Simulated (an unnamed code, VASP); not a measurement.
# ZnSe in VASP and in the unnamed code

```
Zn Se
1.0
     0.00000    2.83244    2.83244
     2.83244    0.00000    2.83244
     2.83244    2.83244    0.00000
Zn Se
1 1
Direct
  0.00000 0.00000 0.00000
  0.75000 0.75000 0.75000
```

Alike in both runs: task relaxation of cell and atoms; functional PBE; dispersion D3(BJ); k mesh 8 × 8 × 8; occupations gaussian, width 0.02 eV; no spin polarisation.

|  | VASP | unnamed code |
| --- | --- | --- |
| version | VASP 6.6.1 | unnamed code |
| potentials or method | VASP PAW PBE potentials, release 64 (Zn, Se) | scalar-relativistic, plane waves, PAW |
| plane-wave cutoff (eV) | 500 | 420 |
| valence electrons in the cell | 18 | 28 |

|  | VASP | unnamed code | unnamed code less VASP |
| --- | --- | --- | --- |
| gap on the k mesh at the Fermi level, each at its own relaxed structure (eV) | 1.30 | 1.31 | +0.014 |
| relaxed volume (Å³/atom) | 22.72 | 22.63 | -0.089 |
| relaxed length of the cell vector where the two differ most in proportion (Å) | 4.006 | 4.000 | -0.0052 |

VASP's potentials hold 18 valence electrons a cell and the unnamed code's 28, so a difference there can come from the potentials and not from the codes.

Noted on VASP's run: the relaxation stopped at its first step, so nothing moved.

How long it took:

- unnamed code: 7.5 s of wall time on 1 thread of an Arm Neoverse V1, started by `dft run input.yaml --threads 1 --pin off --max-ram 2560MiB --backend cpu --events-out ev --progress --plain --runs-dir out`.

Each run was timed once on a shared host, so it is rough. The unnamed code's time covers its whole relaxation, of 3 steps. The unnamed code was a development build. These times show the scale of the cost.
